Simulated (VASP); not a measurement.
Set up this calculation in VASP 6.6.1, as the native input.

* Task: single point
* Functional: LDA
* Potentials or basis: VASP PAW PBE potentials, release 64 (Lu)
* Cutoff: 520 eV
* k mesh: 14 × 14 × 14
* Occupations: fermi-dirac, width 0.1 eV
* Spin: no spin polarisation
* Dipole correction: no
* Further INCAR settings: ALGO = Normal; EDIFF = 1e-07; NBANDS = 18

The structure of Lu lies in POSCAR:

```
Lu
1.0
   -1.6461482348      1.6461482348      1.6461482348
    1.6461482348     -1.6461482348      1.6461482348
    1.6461482348      1.6461482348     -1.6461482348
Lu
1
Direct
    0.0000000000      0.0000000000      0.0000000000
```

This isn't the form of Lu at room conditions, which is hcp.

These files were run (other wordings do the same):

INCAR

```
ALGO     = Normal         # electronic algorithm
EDIFF    = 1E-7           # SCF threshold, eV
ENCUT    = 520            # plane-wave cutoff, eV
GGA      = CA             # functional
ISIF     = 2              # what is computed and relaxed
ISMEAR   = -1             # smearing method
LASPH    = T              # aspherical terms in the spheres
LCHARG   = F              # write CHGCAR
LREAL    = F              # projectors in reciprocal space
LWAVE    = F              # write WAVECAR
NBANDS   = 18             # bands
NELM     = 60             # most SCF steps
PREC     = Accurate       # precision mode
SIGMA    = 0.1            # smearing width, eV
```

KPOINTS

```
k-points
0
Gamma
  14 14 14
```

Potentials or basis: VASP PAW PBE potentials, release 64 (Lu).

The run is started by

```sh
$ cat potpaw_PBE.64/Lu/POTCAR > POTCAR
$ mpirun -np 1 vasp_std > vasp.out
```

It gave:

```json
{
  "Pressure": "37.2 GPa",
  "Band gap on the k mesh": "zero (an odd number of electrons rules out a gap without spin polarisation)"
}
```

Caveat: the cell stands under pressure; the PAW data sets were made with another functional, which shifts forces and pressure a little; spin-orbit coupling is left out, which moves the levels of the heavy elements.

Run time: 58 s on 1 thread of AMD EPYC 7R43 64-Core Processor (Zen 3) (shared host), peak memory 0.13 GiB.
